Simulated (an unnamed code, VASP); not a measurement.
# F in VASP and in the unnamed code

Contents of INCAR:

```
SYSTEM = F
ALGO     = Normal         ! electronic algorithm
EDIFF    = 1E-7           ! SCF threshold, eV
ENCUT    = 520            ! plane-wave cutoff, eV
GGA      = PE             ! functional
ISIF     = 2              ! what is computed and relaxed
ISMEAR   = 0              ! smearing method
IVDW     = 12             ! dispersion correction
LASPH    = .TRUE.         ! aspherical terms in the spheres
LCHARG   = .FALSE.        ! write CHGCAR
LREAL    = .FALSE.        ! projectors in reciprocal space
LWAVE    = .FALSE.        ! write WAVECAR
NBANDS   = 22             ! bands
NELM     = 80             ! most SCF steps
PREC     = Accurate       ! precision mode
SIGMA    = 0.05           ! smearing width, eV
```

KPOINTS

```
k-points
0
G
  8 8 4
  0 0 0
```

File POSCAR:

```
F
1.0
    2.9439803403     -1.8711787315      0.3106868837
    2.9439803403      1.8711787315      0.3106868837
   -0.8733179571      0.0000000000      7.0481604674
F
4
Direct
    0.9138648456      0.5855481450      0.1022680550
    0.4144518550      0.0861351544      0.3977319450
    0.0861351544      0.4144518550      0.8977319450
    0.5855481450      0.9138648456      0.6022680550
```

Input for the unnamed code:

```yaml
crystal:
  lattice:
    - [2.9439803403, -1.8711787315, 0.3106868837]
    - [2.9439803403, 1.8711787315, 0.3106868837]
    - [-0.8733179571, 0.0, 7.0481604674]
  atoms:
    - { symbol: F, position: [0.9138648456, 0.585548145, 0.102268055] }
    - { symbol: F, position: [0.414451855, 0.0861351544, 0.397731945] }
    - { symbol: F, position: [0.0861351544, 0.414451855, 0.897731945] }
    - { symbol: F, position: [0.585548145, 0.9138648456, 0.602268055] }
basis:
  ecutwfc: 520.0
kpoints:
  mp_grid: { grid: [8, 8, 4] }
hamiltonian:
  xc: pbe
  dispersion: d3bj
scf:
  occupations: { method: gaussian, width: 0.05 }
output:
  forces: true
  stress: true
  eigenvalues: true
```

Alike in both runs: task single point; functional PBE; dispersion D3(BJ); k mesh 8 × 8 × 4; occupations gaussian, width 0.05 eV; no spin polarisation.

```csv
,VASP,unnamed code
version,VASP 6.6.1,unnamed code
potentials or method,"VASP PAW PBE potentials, release 64 (F)","scalar-relativistic, plane waves, PAW"
plane-wave cutoff (eV),520,520
valence electrons in the cell,28,28
```

The unnamed code gave:

* gap on the k mesh at the Fermi level (eV): 1.50
* least direct gap on the mesh (eV): 1.50
* pressure (GPa): -7.8
* traceless stress, the component that is largest in VASP (GPa): -10.91
* rms of the force components (eV/Å): 1.907

Q: Estimate VASP's values.

A: gap on the k mesh at the Fermi level (eV): 1.45; least direct gap on the mesh (eV): 1.45; pressure (GPa): -7.9; traceless stress, the component that is largest in VASP (GPa): -10.49; rms of the force components (eV/Å): 1.833.

Atom by atom the forces differ by 0.074 eV/Å (rms over components).

Cost of the runs:

- unnamed code: 5.1 s of wall time on 1 thread of an Arm Neoverse V2, started by `dft run input.yaml --threads 1 --pin off --max-ram 2048MiB --backend cpu --events-out ev --progress --plain --runs-dir out`.

Each time is that of a single run on a shared host, so it is rough. A run may also have computed things that aren't shown. The unnamed code was a development build. These times show the scale of the cost.
